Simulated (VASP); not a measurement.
Input of a VASP 6.6.1 run:

Contents of INCAR:

```
PREC     = Accurate       # precision mode
ENCUT    = 520            # plane-wave cutoff, eV
EDIFF    = 1E-6           # SCF threshold, eV
ISMEAR   = -1             # smearing method
SIGMA    = 0.01           # smearing width, eV
LREAL    = False          # projectors in reciprocal space
LASPH    = True           # aspherical terms in the spheres
NELM     = 120            # most SCF steps
ALGO     = Normal         # electronic algorithm
ISIF     = 2              # what is computed and relaxed
LWAVE    = False          # write WAVECAR
LCHARG   = False          # write CHGCAR
GGA      = PE             # functional
NBANDS   = 96             # bands
GGA_COMPAT= False
```

KPOINTS

```
Automatic mesh
0
Gamma
  1 1 1
  0.25 0.25 0.25
```

Contents of POSCAR:

```
Hf6MgO16
1.0
    0.0000000000      5.0690718900      5.1011025500
    5.2936327600      0.0000000000      5.1011025500
    5.2936327600      5.0690718900      0.0000000000
Hf Mg O
6 1 16
Direct
    0.2506023377      0.0033980028      0.0072191066
    0.7972730344      0.9737405951      0.4782175990
    0.1989036676      0.0370271405      0.5004776430
    0.7119666923      0.5125226894     -0.0262871256
    0.2430787612      0.4799618784      0.4549391168
    0.7737181068      1.0291867511      0.9223060085
    0.2728446420      0.5199744418      0.9878904443
    0.0448052434      0.3276001560      0.0341642717
    0.5583573218      0.8230570001      0.5011791994
    0.2634377059      0.3518906649      0.8500347620
    0.9102309325      0.9924642750      0.1412251878
    0.1596613592      0.3726954345      0.3173041736
    0.6267347707      0.8803506135      0.8466837854
    0.3642450643      0.6597784378      0.1039232924
    0.8593283855      0.1523941364      0.5812378693
    0.1440939417      0.8568640266      0.3870353375
    0.6191779741      0.3602689092      0.8972480960
    0.4551420969      0.0190484579      0.1730859375
    0.9236859788      0.5892811887      0.6565684128
    0.2380053906      0.1410439929      0.6884975449
    0.5930874490      0.7782578297      0.3231864335
    0.0886562823      0.8117357101      0.8301850708
    0.6014412824      0.3065284199      0.3448741823
```

Potentials or basis: VASP PAW PBE potentials, release 64 (Hf_pv, Mg, O).

Run with:

```bash
$ cat potpaw_PBE.64/Hf_pv/POTCAR potpaw_PBE.64/Mg/POTCAR potpaw_PBE.64/O/POTCAR > POTCAR
$ mpirun -np 1 vasp_std > vasp.out
```

Task: Predict the pressure.

Result: 1.8 GPa.

Task: Predict the band gap on the k mesh.

Result: 1.78 eV.

Stress tensor (GPa, compression positive):
```
 0.24  1.89  1.38
 1.89 -0.14  3.50
 1.38  3.50  5.22
```

Caveat: spin-orbit coupling is left out, which moves the levels of the heavy elements.

Timing: the PBE single point behind this (23 atoms in its input) took 8.4 min of wall time on one MPI rank of Intel Xeon (Emerald Rapids). The host was shared with other jobs.
